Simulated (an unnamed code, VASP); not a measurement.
In3Se in VASP and in the unnamed code

```
In Se
1.0
     4.80376    0.00000    0.00000
     0.00000    4.80376    0.00000
     0.00000    0.00000    4.80376
In Se
3 1
Direct
  0.50000 0.50000 0.00000
  0.50000 0.00000 0.50000
  0.00000 0.50000 0.50000
  0.00000 0.00000 0.00000
```

Alike in both runs: functional PBEsol; k mesh 6 × 6 × 6; occupations fermi-dirac, width 0.05 eV; non-collinear spin, spin-orbit coupling.

|  | VASP | unnamed code |
| --- | --- | --- |
| version | VASP 6.6.1 | unnamed code |
| potentials or method | VASP PAW PBE potentials, release 64 (In_d, Se) | unnamed-code PAW |
| plane-wave cutoff (eV) | 520 | 420 |
| valence electrons in the cell | 45 | 55 |
| task | single point | band structure |

```tsv
	VASP	unnamed code	unnamed code less VASP
pressure (GPa)	-3.0	-3.0	-0.02
```

VASP's potentials were made for PBE, not for PBEsol. With one functional, cell and mesh, what is left measures potentials, basis and numerics. VASP's potentials hold 45 valence electrons a cell and the unnamed code's 55, so a difference there can come from the potentials and not from the codes.

How long it took:

- unnamed code: 43 s of wall time on 2 threads of an Intel Xeon 6975P-C (Granite Rapids), started by `dft run input.yaml --threads 2 --pin off --max-ram 5632MiB --backend cpu --events-out ev --progress --plain --runs-dir out`.

Each run was timed once on a host shared with other jobs, which can slow it. A run may also have computed things that aren't shown. The unnamed code was a development build.
